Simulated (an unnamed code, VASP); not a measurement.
# Mg2Ge2N in VASP and in the unnamed code

The input INCAR:

```
PREC     = Accurate       # precision mode
ENCUT    = 600            # plane-wave cutoff, eV
EDIFF    = 1E-6           # SCF threshold, eV
ISMEAR   = 0              # smearing method
SIGMA    = 0.1            # smearing width, eV
LREAL    = False          # projectors in reciprocal space
LASPH    = True           # aspherical terms in the spheres
NELM     = 100            # most SCF steps
ALGO     = Normal         # electronic algorithm
ISIF     = 3              # what is computed and relaxed
LWAVE    = False          # write WAVECAR
LCHARG   = False          # write CHGCAR
GGA      = PE             # functional
IBRION   = 2              # ionic algorithm
NSW      = 90             # ionic steps
EDIFFG   = -0.04          # ionic threshold
```

Contents of KPOINTS:

```
Automatic mesh
0
Gamma
  4 4 4
```

The input POSCAR:

```
Mg2Ge2N
1.0
    3.8227930700      0.0000000000      0.0000000000
    0.0000000000      3.8227930700      0.0000000000
    0.0000000000      0.0000000000      6.3373474700
Mg Ge N
2 2 1
Direct
    0.5000000000      0.0000000000      0.7384915000
    0.0000000000      0.5000000000      0.7384915000
    0.0000000000      0.0000000000      0.2634409000
    0.0000000000      0.0000000000      0.8451109200
    0.5000000000      0.5000000000      0.1936715300
```

Input for the unnamed code:

```yaml
crystal:
  lattice:
    - [3.82279307, 0.0, 0.0]
    - [0.0, 3.82279307, 0.0]
    - [0.0, 0.0, 6.33734747]
  atoms:
    - { symbol: Mg, position: [0.5, 0.0, 0.7384915] }
    - { symbol: Mg, position: [0.0, 0.5, 0.7384915] }
    - { symbol: Ge, position: [0.0, 0.0, 0.2634409] }
    - { symbol: Ge, position: [0.0, 0.0, 0.84511092] }
    - { symbol: "N", position: [0.5, 0.5, 0.19367153] }
basis:
  ecutwfc: 420
kpoints:
  mp_grid: { grid: [4, 4, 4] }
hamiltonian:
  xc: pbe
scf:
  occupations: { method: gaussian, width: 0.1 }
  lower_state_search: "off"
output:
  forces: true
  stress: true
  eigenvalues: true
relax:
  adjacent_minimum: "off"
  f_tol: 0.04
  max_steps: 70
  cell: { stress_tol: 0.4 }
```

Alike in both runs: task relaxation of cell and atoms; functional PBE; k mesh 4 × 4 × 4; occupations gaussian, width 0.1 eV; no spin polarisation.

|  | VASP | unnamed code |
| --- | --- | --- |
| version | VASP 6.6.1 | unnamed code |
| potentials or method | VASP PAW PBE potentials, release 64 (Mg, Ge_d, N), cutoff 600 eV | scalar-relativistic, plane waves, PAW |
| valence electrons in the cell | 37 | 53 |

The unnamed code gave:

- gap on the k mesh at the Fermi level, each at its own relaxed structure (eV): none
- relaxed volume (Å³/atom): 21.83
- relaxed cell length with the largest relative difference (Å): 4.044

Problem. Which values does VASP return?

Solution. gap on the k mesh at the Fermi level, each at its own relaxed structure (eV): none; relaxed volume (Å³/atom): 21.93; relaxed cell length with the largest relative difference (Å): 4.052.

A gap of «none» marks a metal or a gap that the smearing closes. VASP's potentials hold 37 valence electrons a cell and the unnamed code's 53, so a difference there can come from the potentials and not from the codes.

The k mesh is coarse, so the values compare programs but aren't converged. Noted on VASP's run: the volume moved by over 15 %.

Cost of the runs:

- unnamed code: 106 s of wall time on 1 thread of an Intel Xeon at 2.7 GHz, started by `dft run input.yaml --threads 1 --pin off --max-ram 2560MiB --backend cpu --events-out ev --progress --plain --runs-dir out`.

Each time is that of a single run on a host shared with other jobs, which can slow it. The unnamed code's time covers its whole relaxation, of 16 steps. The unnamed code was a development build.
